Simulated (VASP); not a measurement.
# Zr (P6_3/mmc) in VASP: single point with PBEsol+D3(BJ)

Aim: the single point of Zr with PBEsol+D3(BJ).

Everything below comes from runs of VASP 6.6.1. Logs are shortened: lines on timing, memory, paths and dates and some standing lists are left out, and cuts for length are marked.

## (1) The cell of the first run

It takes space group P6_3/mmc (No. 194, hexagonal). Conventional cell: a = 3.128 Å, b = 3.128 Å, c = 5.065 Å, α = 90.00°, β = 90.00°, γ = 120.00°. Zr (site symmetry -6m2) has 12 Zr at 3.11 to 3.13 Å within 4.1 Å.

## (2) Single point, PBEsol+D3(BJ)

File INCAR:

```
SYSTEM = Zr
PREC     = Accurate       ! precision mode
ENCUT    = 500            ! plane-wave cutoff, eV
EDIFF    = 1E-6           ! SCF threshold, eV
ISMEAR   = 0              ! smearing method
SIGMA    = 0.1            ! smearing width, eV
LREAL    = .False.        ! projectors in reciprocal space
LASPH    = .True.         ! aspherical terms in the spheres
NELM     = 120            ! most SCF steps
ALGO     = Normal         ! electronic algorithm
ISIF     = 2              ! what is computed and relaxed
LWAVE    = .False.        ! write WAVECAR
LCHARG   = .False.        ! write CHGCAR
GGA      = PS             ! functional
IVDW     = 12             ! dispersion correction
NBANDS   = 19             ! bands
GGA_COMPAT= .False.
```

File KPOINTS:

```
Automatic mesh
0
Gamma
  15 15 8
  0 0 0
```

File POSCAR:

```
Zr
1.0
    3.1283096792      0.0000000000      0.0000000000
   -1.5641548396      2.7091956531      0.0000000000
    0.0000000000      0.0000000000      5.0651955232
Zr
2
Direct
    0.3333333333      0.6666666667      0.2500000000
    0.6666666667      0.3333333333      0.7500000000
```

Potentials or basis: VASP PAW PBE potentials, release 64 (Zr_sv).

The run is started by

```
$ cat potpaw_PBE.64/Zr_sv/POTCAR > POTCAR
$ mpirun -np 1 vasp_std > vasp.out
```

OUTCAR:

```text
SYSTEM = Zr
   PREC = Accurate
   ENCUT = 500
   EDIFF = 1E-6
   ISMEAR = 0
   LREAL = .False.
   LASPH = .True.
   NELM = 120
   ISIF = 2
   GGA = PS
   IVDW = 12
 IVDW          = 12

 ion  position               nearest neighbor table
   1  0.333  0.667  0.250-   2 3.11   2 3.11   2 3.11   2 3.11   2 3.11   2 3.11
   2  0.667  0.333  0.750-   1 3.11   1 3.11   1 3.11   1 3.11   1 3.11   1 3.11

  LATTYP: Found a hexagonal cell.
 ALAT       =     3.1283096792
 C/A-ratio  =     1.6191477324

  Lattice vectors:

 A1 = (   3.1283096792,   0.0000000000,   0.0000000000)
 A2 = (  -1.5641548396,   2.7091956531,   0.0000000000)
 A3 = (   0.0000000000,   0.0000000000,   5.0651955232)

Analysis of symmetry for initial positions (statically):
=====================================================================
 Subroutine PRICEL returns:
 Original cell was already a primitive cell.

 Routine SETGRP: Setting up the symmetry group for a
 hexagonal supercell.

 Subroutine GETGRP returns: Found 24 space group operations
 (whereof 12 operations were pure point group operations)
 out of a pool of 24 trial point group operations.

The static configuration has the point symmetry D_3d.
 The point group associated with its full space group is D_6h.

Analysis of symmetry for dynamics (positions and initial velocities):
=====================================================================
 Subroutine PRICEL returns:
 Original cell was already a primitive cell.

 Routine SETGRP: Setting up the symmetry group for a
 hexagonal supercell.

 Subroutine GETGRP returns: Found 24 space group operations
 (whereof 12 operations were pure point group operations)
 out of a pool of 24 trial point group operations.

The dynamic configuration has the point symmetry D_3d.
 The point group associated with its full space group is D_6h.

 Subroutine INISYM returns: Found 24 space group operations
 (whereof 12 operations are pure point group operations),
 and found     1 'primitive' translations

----------------------------------------------------------------------------------------

                                     Primitive cell

  volume of cell :      42.9286

  direct lattice vectors                    reciprocal lattice vectors
     3.128309679  0.000000000  0.000000000     0.319661447  0.184556623  0.000000000
    -1.564154840  2.709195653  0.000000000     0.000000000  0.369113245  0.000000000
     0.000000000  0.000000000  5.065195523     0.000000000  0.000000000  0.197425745

  length of vectors
     3.128309679  3.128309679  5.065195523     0.369113245  0.369113245  0.197425745

  position of ions in fractional coordinates (direct lattice)
     0.333333333  0.666666667  0.250000000
     0.666666667  0.333333333  0.750000000

  ion indices of the primitive-cell ions
   primitive index   ion index
                 1           1
                 2           2

----------------------------------------------------------------------------------------

 KPOINTS: Automatic mesh

Automatic generation of k-mesh.
 Grid dimensions read from file:
 generate k-points for:   15   15    8

 Generating k-lattice:

  Cartesian coordinates                     Fractional coordinates (reciprocal lattice)
     0.021310763  0.012303775  0.000000000     0.066666667 -0.000000000  0.000000000
     0.000000000  0.024607550  0.000000000     0.000000000  0.066666667  0.000000000
     0.000000000  0.000000000  0.024678218     0.000000000  0.000000000  0.125000000

  Length of vectors
     0.024607550  0.024607550  0.024678218

  Shift w.r.t. Gamma in fractional coordinates (k-lattice)
     0.000000000  0.000000000  0.000000000

 Subroutine IBZKPT returns following result:
 ===========================================

 Found    135 irreducible k-points:

 Following reciprocal coordinates:
            Coordinates               Weight
  0.000000  0.000000  0.000000      1.000000
  0.066667  0.000000  0.000000      6.000000
  0.133333  0.000000  0.000000      6.000000
  0.200000  0.000000  0.000000      6.000000
  0.266667  0.000000  0.000000      6.000000
  0.333333  0.000000  0.000000      6.000000
[... 16 lines left out ...]
  0.333333  0.200000  0.000000     12.000000
  0.400000  0.200000  0.000000      6.000000
 [... further k-points ...]
   k-points           NKPTS =    135   k-points in BZ     NKDIM =    135   number of bands    NBANDS=     19
   number of dos      NEDOS =    301   number of ions     NIONS =      2
   total plane-waves  NPLWV =  23040
   dimension x,y,z NGX =    24 NGY =   24 NGZ =   40
   dimension x,y,z NGXF=    48 NGYF=   48 NGZF=   80
   ions per type =               2
   NGX,Y,Z   is equivalent  to a cutoff of  12.75, 12.75, 13.13 a.u.
   NGXF,Y,Z  is equivalent  to a cutoff of  25.51, 25.51, 26.26 a.u.
 SYSTEM =  Zr
   PREC   = accura    normal or accurate (medium, high low for compatibility)
   ISTART =      0    job   : 0-new  1-cont  2-samecut
   ICHARG =      2    charge: 1-file 2-atom 10-const
   ISPIN  =      1    spin polarized calculation?
   LNONCOLLINEAR =      F non collinear calculations
   LSORBIT =      F    spin-orbit coupling
   LASPH  =      T    aspherical Exc in radial PAW
   ENCUT  =  500.0 eV  36.75 Ry    6.06 a.u.   5.70  5.70  9.24*2*pi/ulx,y,z
   NELM   =    120;   NELMIN=  2; NELMDL= -5     # of ELM steps
   EDIFF  = 0.1E-05   stopping-criterion for ELM
   LREAL  =      F    real-space projection
   EDIFFG = 0.1E-04   stopping-criterion for IOM
   NSW    =      0    number of steps for IOM
   IBRION =     -1    ionic relax: 0-MD 1-quasi-New 2-CG
   NFREE  =      0    steps in history (QN), initial steepest desc. (CG)
   ISIF   =      2    stress and relaxation
   ISYM   =      2    0-nonsym 1-usesym 2-fastsym
   POTIM  = 0.5000    time-step for ionic-motion
   TEBEG  =    0.0;   TEEND  =   0.0 temperature during run
   PSTRESS=    0.0 pullay stress
   NELECT =      24.0000    total number of electrons
   NUPDOWN=      -1.0000    fix difference up-down
   EMIN   =  10.00;   EMAX   =-10.00  energy-range for DOS
   EFERMI =   0.00;   METHOD = LEGACY
   ISMEAR =     0;   SIGMA  =   0.10  broadening in eV -4-tet -1-fermi 0-gaus
   EFERMI_NEDOS =   21; number of points for ismear=-14 and -15
   IALGO  =     38    algorithm
   IMIX   =      4    mixing-type and parameters
     AMIX     =   0.40;   BMIX     =  1.00
     AMIX_MAG =   1.60;   BMIX_MAG =  1.00
  volume/ion in A,a.u.               =      21.46       144.85
  Fermi-wavevector in a.u.,A,eV,Ry     =   1.348641  2.548563 24.746732  1.818833
  Thomas-Fermi vector in A             =   2.476294
   LORBIT       =      0    0 simple, 1 ext, 2 COOP (PROOUT), +10 PAW based schemes
   GGA     = PS    functional components
   LHFCALC =     F    Hartree Fock is set to
   AEXX    =    0.0000 exact exchange contribution
   IVDW    =    12    specifies the selected vdW correction
   LEPSILON=     F    determine dielectric tensor
   LRPA    =     F    only Hartree local field effects (RPA)
 non-spin polarized calculation
 Gauss-broadening in eV      SIGMA  =   0.10
  energy-cutoff  :      500.00
  volume of cell :       42.93
 maximum number of plane-waves:      1104
 NGX is ok and might be reduce to    24

 number of electron      23.9999999 magnetization

 Free energy of the ion-electron system (eV)
  ---------------------------------------------------
  ext. energy  EPLUGINS =         0.00000000
  ---------------------------------------------------
  free energy    TOTEN  =       -18.13728905 eV

  energy without entropy =      -18.12696813  energy(sigma->0) =      -18.13212859

 E-fermi :   9.8098     XC(G=0): -11.5792

 val. band max:        9.8065566497   @ k =   0.0667   0.0667   0.3750
 cond. band min:       9.8222983826   @ k =   0.1333   0.1333   0.3750
 fundamental gap:      0.0157417329
 Fermi energy:         9.8097937280

 k-point     1 :       0.0000    0.0000    0.0000
  band No.  band energies     occupation
      1     -38.7884      2.00000
      2     -38.5833      2.00000
      3     -17.4794      2.00000
      4     -16.3521      2.00000
      5     -16.3521      2.00000
      6     -16.2060      2.00000
[... 11 lines left out ...]
     18      12.2060      0.00000
     19      14.6603      0.00000

 k-point     2 :       0.0667    0.0000    0.0000
  band No.  band energies     occupation
      1     -38.7811      2.00000
      2     -38.5799      2.00000
      3     -17.4617      2.00000
      4     -16.3944      2.00000
      5     -16.3655      2.00000
      6     -16.2287      2.00000
[... 11 lines left out ...]
     18      12.0788      0.00000
     19      14.7545      0.00000

 k-point     3 :       0.1333    0.0000    0.0000
  band No.  band energies     occupation
      1     -38.7600      2.00000
      2     -38.5703      2.00000
      3     -17.4102      2.00000
      4     -16.5137      2.00000
      5     -16.4023      2.00000
      6     -16.3497      2.00000
[... 11 lines left out ...]
     18      11.9127      0.00000
     19      14.9682      0.00000

 k-point     4 :       0.2000    0.0000    0.0000
  band No.  band energies     occupation
      1     -38.7281      2.00000
      2     -38.5569      2.00000
      3     -17.3293      2.00000
      4     -16.6885      2.00000
      5     -16.5215      2.00000
      6     -16.4545      2.00000
[... 11 lines left out ...]
     18      12.4941      0.00000
     19      15.1933      0.00000

 k-point     5 :       0.2667    0.0000    0.0000
  band No.  band energies     occupation
      1     -38.6897      2.00000
      2     -38.5428      2.00000
      3     -17.2266      2.00000
      4     -16.8875      2.00000
      5     -16.7102      2.00000
      6     -16.5120      2.00000
[... 11 lines left out ...]
     18      13.2517      0.00000
     19      15.3712      0.00000

 k-point     6 :       0.3333    0.0000    0.0000
  band No.  band energies     occupation
      1     -38.6504      2.00000
      2     -38.5317      2.00000
      3     -17.1129      2.00000
      4     -17.0755      2.00000
      5     -16.8835      2.00000
      6     -16.5652      2.00000
[... 11 lines left out ...]
     18      14.1132      0.00000
     19      15.4886      0.00000

 k-point     7 :       0.4000    0.0000    0.0000
  band No.  band energies     occupation
      1     -38.6164      2.00000
      2     -38.5261      2.00000
      3     -17.2205      2.00000
      4     -17.0149      2.00000
      5     -17.0043      2.00000
      6     -16.6057      2.00000
[... 11 lines left out ...]
     18      14.9647      0.00000
     19      15.5545      0.00000

 k-point     8 :       0.4667    0.0000    0.0000
  band No.  band energies     occupation
      1     -38.5953      2.00000
      2     -38.5254      2.00000
      3     -17.2990      2.00000
      4     -17.0855      2.00000
      5     -16.9294      2.00000
      6     -16.6275      2.00000
[... 256 lines left out ...]
 k-point    20 :       0.4000    0.1333    0.0000
  band No.  band energies     occupation
      1     -38.5846      2.00000
      2     -38.5258      2.00000
      3     -17.2528      2.00000
      4     -17.0452      2.00000
      5     -16.8902      2.00000
      6     -16.7161      2.00000
[... 11 lines left out ...]
     18      15.2459      0.00000
     19      16.7239      0.00000

 k-point    21 :       0.2000    0.2000    0.0000
  band No.  band energies     occupation
      1     -38.6405      2.00000
      2     -38.5294      2.00000
      3     -17.0836      2.00000
      4     -16.9779      2.00000
      5     -16.9487      2.00000
      6     -16.5932      2.00000
[... 11 lines left out ...]
     18      14.9686      0.00000
     19      15.1101      0.00000

 k-point    22 :       0.2667    0.2000    0.0000
  band No.  band energies     occupation
      1     -38.6076      2.00000
      2     -38.5250      2.00000
      3     -17.0982      2.00000
      4     -16.9954      2.00000
      5     -16.9761      2.00000
      6     -16.6870      2.00000
[... 11 lines left out ...]
     18      15.0594      0.00000
     19      15.9715      0.00000

 k-point    23 :       0.3333    0.2000    0.0000
  band No.  band energies     occupation
      1     -38.5812      2.00000
      2     -38.5259      2.00000
      3     -17.1796      2.00000
      4     -17.0052      2.00000
      5     -16.8785      2.00000
      6     -16.7739      2.00000
[... 11 lines left out ...]
     18      15.0235      0.00000
     19      16.7573      0.00000

 k-point    24 :       0.4000    0.2000    0.0000
  band No.  band energies     occupation
      1     -38.5699      2.00000
      2     -38.5283      2.00000
      3     -17.2080      2.00000
      4     -17.0012      2.00000
      5     -16.8311      2.00000
      6     -16.8128      2.00000
[... 11 lines left out ...]
     18      15.0103      0.00000
     19      16.9619      0.00000

 [... further k-points ...]

------------------------ aborting loop because EDIFF is reached ----------------------------------------

 Edisp (eV)   -1.25016

 E8    (eV) :    -0.9205

  FORCE on cell =-STRESS in cart. coord.  units (eV):
  Direction    XX          YY          ZZ          XY          YZ          ZX
  --------------------------------------------------------------------------------------
  -------------------------------------------------------------------------------------
  Total       0.02572     0.02572     0.02782     0.00000     0.00000     0.00000
  in kB       0.95998     0.95998     1.03836     0.00000     0.00000     0.00000
  external pressure =        0.99 kB  Pullay stress =        0.00 kB

 VOLUME and BASIS-vectors are now :
 -----------------------------------------------------------------------------
  energy-cutoff  :      500.00
  volume of cell :       42.93
      direct lattice vectors                 reciprocal lattice vectors
     3.128309679  0.000000000  0.000000000     0.319661447  0.184556623  0.000000000
    -1.564154840  2.709195653  0.000000000     0.000000000  0.369113245  0.000000000
     0.000000000  0.000000000  5.065195523     0.000000000  0.000000000  0.197425745

 POSITION                                       TOTAL-FORCE (eV/Angst)
 -----------------------------------------------------------------------------------
     -0.00000      1.80613      1.26630        -0.000000      0.000000      0.000000
      1.56415      0.90307      3.79890         0.000000     -0.000000      0.000000
 -----------------------------------------------------------------------------------
    total drift:                                0.000000     -0.000000      0.000000

  FREE ENERGIE OF THE ION-ELECTRON SYSTEM (eV)
  ---------------------------------------------------
  free  energy   TOTEN  =       -19.3874451324 eV

  energy  without entropy=      -19.3771242120  energy(sigma->0) =      -19.38228467
```

Wall time 79 s (1 thread of Intel Xeon Platinum 8375C at 2.90GHz (Ice Lake), shared host); peak memory 0.23 GiB.

Results:

| Property | Result |
| --- | --- |
| Free energy | -19.3874 eV |
| Pressure | 0.1 GPa |
| Band gap on the k mesh | zero (bands 12 and 13 overlap by 1.38 eV) |
| Dispersion energy per atom | -0.625 eV |

Levels at points of the mesh, in eV from the Fermi level:
```
           k point  band 8  band 9  band 10  band 11  band 12  band 13  band 14  band 15  band 16  band 17
(0.00, 0.00, 0.00)  -25.99   -5.82    -3.28     0.87     0.88     0.88     1.37     1.62     1.62     2.40
(0.00, 0.00, 0.50)  -26.08   -4.04    -4.04    -0.05    -0.05     0.81     0.81     0.81     0.81     4.31
```

Caveat: the PAW data sets were made with another functional, which shifts forces and pressure a little.
